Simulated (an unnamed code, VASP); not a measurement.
# Two plane-wave programs on Li2H7

The input INCAR:

```
SYSTEM = Li2H7
PREC     = Accurate       ! precision mode
ENCUT    = 600            ! plane-wave cutoff, eV
EDIFF    = 1E-6           ! SCF threshold, eV
ISMEAR   = 0              ! smearing method
SIGMA    = 0.1            ! smearing width, eV
LREAL    = .FALSE.        ! projectors in reciprocal space
LASPH    = .TRUE.         ! aspherical terms in the spheres
NELM     = 100            ! most SCF steps
ALGO     = Normal         ! electronic algorithm
ISIF     = 3              ! what is computed and relaxed
LWAVE    = .FALSE.        ! write WAVECAR
LCHARG   = .FALSE.        ! write CHGCAR
GGA      = PE             ! functional
IBRION   = 2              ! ionic algorithm
NSW      = 90             ! ionic steps
EDIFFG   = -0.04          ! ionic threshold
```

Contents of KPOINTS:

```
Automatic mesh
0
G
  6 6 4
  0 0 0
```

The input POSCAR:

```
Li2H7
1.0
    2.0550098600     -3.6245934500      0.0000000000
    2.0550098600      3.6245934500      0.0000000000
   -1.5233413700      0.0000000000      5.2990545900
Li H
2 7
Direct
    0.8996499900      0.8996499900      0.2318580100
    0.1003500100      0.1003500100      0.7681419900
    0.5000000000      0.0000000000      0.5000000000
    0.0000000000      0.5000000000      0.5000000000
    0.4551000000      0.7911530400      0.8450639900
    0.7911530400      0.4551000000      0.8450639900
    0.5449000000      0.2088469600      0.1549360100
    0.2088469600      0.5449000000      0.1549360100
    0.5000000000      0.5000000000      0.5000000000
```

Input for the unnamed code:

```yaml
crystal:
  lattice:
    - [2.05500986, -3.62459345, 0.0]
    - [2.05500986, 3.62459345, 0.0]
    - [-1.52334137, 0.0, 5.29905459]
  atoms:
    - { symbol: Li, position: [0.89964999, 0.89964999, 0.23185801] }
    - { symbol: Li, position: [0.10035001, 0.10035001, 0.76814199] }
    - { symbol: H, position: [0.5, 0.0, 0.5] }
    - { symbol: H, position: [0.0, 0.5, 0.5] }
    - { symbol: H, position: [0.4551, 0.79115304, 0.84506399] }
    - { symbol: H, position: [0.79115304, 0.4551, 0.84506399] }
    - { symbol: H, position: [0.5449, 0.20884696, 0.15493601] }
    - { symbol: H, position: [0.20884696, 0.5449, 0.15493601] }
    - { symbol: H, position: [0.5, 0.5, 0.5] }
basis:
  ecutwfc: 420
kpoints:
  mp_grid: { grid: [6, 6, 4] }
hamiltonian:
  xc: pbe
scf:
  occupations: { method: gaussian, width: 0.1 }
  lower_state_search: "off"
output:
  forces: true
  stress: true
  eigenvalues: true
relax:
  adjacent_minimum: "off"
  f_tol: 0.04
  max_steps: 70
  cell: { stress_tol: 0.4 }
```

Change from the starting cell: species swapped into the Hf2Co7 type (C2/m, No. 12).

Alike in both runs: task relaxation of cell and atoms; functional PBE; k mesh 6 × 6 × 4; occupations gaussian, width 0.1 eV; no spin polarisation.

```csv
,VASP,unnamed code
version,VASP 6.6.1,unnamed code
potentials or method,"VASP PAW PBE potentials, release 64 (Li_sv, H), cutoff 600 eV","scalar-relativistic, plane waves, PAW"
valence electrons in the cell,13,13
```

```tsv
	VASP	unnamed code	unnamed code less VASP
gap on the k mesh at the Fermi level, each at its own relaxed structure (eV)	none	none	-
relaxed volume (Å³/atom)	6.47	6.62	+0.143
relaxed cell length with the largest relative difference (Å)	5.853	5.549	-0.3041
```

A gap of «none» marks a metal or a gap that the smearing closes. One of these differences is far larger than is usual between the two programs; its cause wasn't traced.

Noted on VASP's run: the cutoff is short for stress, so the pressure is rough; the volume moved by over 15 %.

Time and hardware:

|  | unnamed code | VASP |
| --- | --- | --- |
| wall time | 74 s | not given |
| run on | 1 thread | 1 core |
| processor | Intel Xeon at 2.7 GHz | AMD EPYC 7R13 |
| launch command | `dft run input.yaml --threads 1 --pin off --max-ram 2560MiB --backend cpu --events-out ev --progress --plain --runs-dir out` | `mpirun -np 1 vasp_std > vasp.out` |

Each time is that of a single run on a shared host, so it is rough. The unnamed code's time covers its whole relaxation, of 22 steps. The unnamed code was a development build. These times show the scale of the cost.
